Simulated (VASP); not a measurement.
Si6Ni8B (a cell with a defect): single point with PBE

System: Si6Ni8B (a cell with a defect).

```
CELL_PARAMETERS angstrom
0.00000 3.39706 5.59850
5.13841 0.00000 5.59850
5.13841 3.39706 0.00000
ATOMIC_POSITIONS crystal
Si 0.30864 0.27873 0.46176
Si 0.75230 0.83843 0.00449
Si 0.23515 0.17858 0.00044
Si 0.70150 0.70849 0.53255
Si 0.66922 0.24194 0.08172
Si 0.33093 0.76721 0.92535
B 0.21079 0.70915 0.56559
Ni 0.19156 0.52190 0.98404
Ni 0.80459 0.95039 0.55203
Ni 0.20778 0.02882 0.46693
Ni 0.79194 0.51125 0.98742
Ni 0.05067 0.75151 0.26391
Ni 0.49599 0.30544 0.70680
Ni 0.47044 0.72303 0.28570
Ni 0.96749 0.23447 0.75811
```

```json
{
  "Program": "VASP 6.6.1",
  "Task": "single point",
  "Functional": "PBE",
  "Potentials or basis": "VASP PAW PBE potentials, release 64 (Si, B, Ni)",
  "Cutoff": "520 eV",
  "k mesh": "4 × 4 × 4",
  "Occupations": "methfessel-paxton, width 0.1 eV",
  "Spin": "no spin polarisation"
}
```

```json
{
  "Pressure": "-10.9 GPa",
  "Largest force": "0.022 eV/Å",
  "Band gap on the k mesh": "zero (an odd number of electrons rules out a gap without spin polarisation)"
}
```

Forces in eV/Å, atoms in the order of the input:
```
Si  -0.004  0.004  0.014
Si   0.001 -0.004  0.001
Si  -0.002  0.009  0.007
Si  -0.001 -0.011  0.001
Si   0.007 -0.006 -0.017
Si   0.001  0.007  0.003
B   -0.006  0.003 -0.008
Ni   0.001 -0.002  0.002
Ni   0.003 -0.004 -0.005
Ni  -0.017 -0.007  0.001
Ni  -0.003  0.003  0.004
Ni   0.021  0.006  0.003
Ni   0.008 -0.001  0.013
Ni  -0.003  0.003 -0.015
Ni  -0.007  0.001 -0.002
```

Stress tensor (GPa, compression positive):
```
 -9.54  -0.24  -0.12
 -0.24 -13.81   0.37
 -0.12   0.37  -9.33
```

Levels at points of the mesh, in eV from the Fermi level:
```tsv
k point	band 52	band 53	band 54	band 55	band 56	band 57
(0.00, 0.00, 0.00)	-1.06	-0.86	-0.53	-0.02	0.87	1.49
(0.50, 0.00, 0.00)	-0.45	-0.10	0.10	0.26	0.56	0.78
(0.00, 0.00, 0.50)	-0.28	-0.10	0.10	0.28	0.50	0.75
(0.50, 0.50, 0.50)	-0.12	-0.01	0.15	0.32	0.78	0.95
(0.00, 0.50, 0.00)	-0.42	-0.06	0.01	0.41	0.45	0.81
(0.50, 0.50, 0.00)	-0.51	-0.31	0.00	0.25	0.49	0.70
(0.50, 0.00, 0.50)	-0.43	0.03	0.08	0.59	1.16	1.60
(0.00, 0.50, 0.50)	-0.94	-0.84	-0.79	0.88	1.15	1.43
```

Run time: 15 min on 1 thread of Oxide Virtual Turin-like Processor (shared host), peak memory 0.54 GiB.

Caveat: an odd number of electrons without spin polarisation forces a metal; a magnetic or distorted state may lie lower. Spin polarisation is off, so any magnetic state and its effect on volume and gap are missing.
